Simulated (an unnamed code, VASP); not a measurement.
One calculation of TiAl, two programs

```xyz
4
Lattice="-2.8120 0.0000 0.0000 0.0000 4.8705 0.0000 1.4060 -2.4353 -4.5900" Properties=species:S:1:pos:R:3 pbc="T T T"
Ti   -1.3581    2.4353   -0.0370
Ti    0.0479    0.0000    0.0370
Al   -1.4910   -0.9248   -2.2950
Al   -0.0850    1.7365   -2.2950
```

Change from the starting cell: mode 6 frozen in at -0.085 Å and mode 11 at -0.113 Å (largest displacements).

Alike in both runs: task single point; functional LDA; k mesh 16 × 16 × 16; occupations gaussian, width 0.15 eV; no spin polarisation.

```csv
,VASP,unnamed code
version,VASP 6.6.1,unnamed code
potentials or method,"VASP PAW LDA potentials, release 64 (Ti_sv, Al)","scalar-relativistic, plane waves, PAW"
plane-wave cutoff (eV),520,520
valence electrons in the cell,30,30
```

```csv
,VASP,unnamed code,unnamed code less VASP
gap on the k mesh at the Fermi level (eV),none,none,-
pressure (GPa),1.4,1.3,-0.10
"traceless stress, the component that is largest in VASP (GPa)",-2.22,-2.21,+0.008
rms of the force components (eV/Å),0.593,0.590,-0.0036
```

The unnamed code warns that its potentials were made for another functional, while VASP's fit it. LDA's correlation is that of Perdew and Zunger in VASP and of Perdew and Wang (1992) in the unnamed code. Atom by atom the forces differ by 0.004 eV/Å (rms over components). A gap of «none» marks a metal or a gap that the smearing closes.

Run times:

|  | VASP | unnamed code |
| --- | --- | --- |
| wall time | not given | 129 s |
| run on | 1 core | 2 threads |
| processor | virtual AMD Turin | Arm Neoverse N1 |
| launch command | `mpirun -np 1 vasp_std > vasp.out` | `dft run input.yaml --threads 2 --pin off --max-ram 4096MiB --backend cpu --events-out ev --progress --plain --runs-dir out` |

Each run was timed once on a shared host, so it is rough. A run may also have computed things that aren't shown. The unnamed code was a development build. These times show the scale of the cost.
